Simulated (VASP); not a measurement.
Input of a VASP 6.6.1 run:

Contents of INCAR:

```
SYSTEM = Be
PREC = Accurate
ENCUT = 600
EDIFF = 1E-6
ISMEAR = -1
SIGMA = 0.05
LREAL = .FALSE.
LASPH = .TRUE.
NELM = 120
ALGO = Normal
ISIF = 2
LWAVE = .FALSE.
LCHARG = .TRUE.
LELF = .TRUE.
LVHAR = .TRUE.
NBANDS = 9
GGA_COMPAT = .FALSE.
```

The input KPOINTS:

```
Automatic mesh
0
G
  9 9 5
  0 0 0
```

Contents of POSCAR:

```
Be
1.0
    2.2853000000      0.0000000000      0.0000000000
   -1.1426500000      1.9791278600      0.0000000000
    0.0000000000      0.0000000000      3.5842000000
Be
2
Direct
    0.3659861326      0.6861136511      0.2452124577
    0.6345347306      0.3195143407      0.7497436536
```

Potentials or basis: VASP PAW LDA potentials, release 64 (Be).

Run with:

```bash
$ cat potpaw_LDA.64/Be/POTCAR > POTCAR
$ mpirun -np 1 vasp_std > vasp.out
```

(1) Predict the largest force.

(2) What does it give for the band gap on the k mesh?

(3) Predict the pressure.

Answers

(1) 0.379 eV/Å.

(2) zero (bands 2 and 3 overlap by 1.94 eV).

(3) -7.7 GPa.

Caveat: the cell stands under tension.

The LDA single point behind this (2 atoms in its input) took 43 s on one MPI rank of Intel Xeon 8481C. The host was shared with other jobs, which can slow a run.
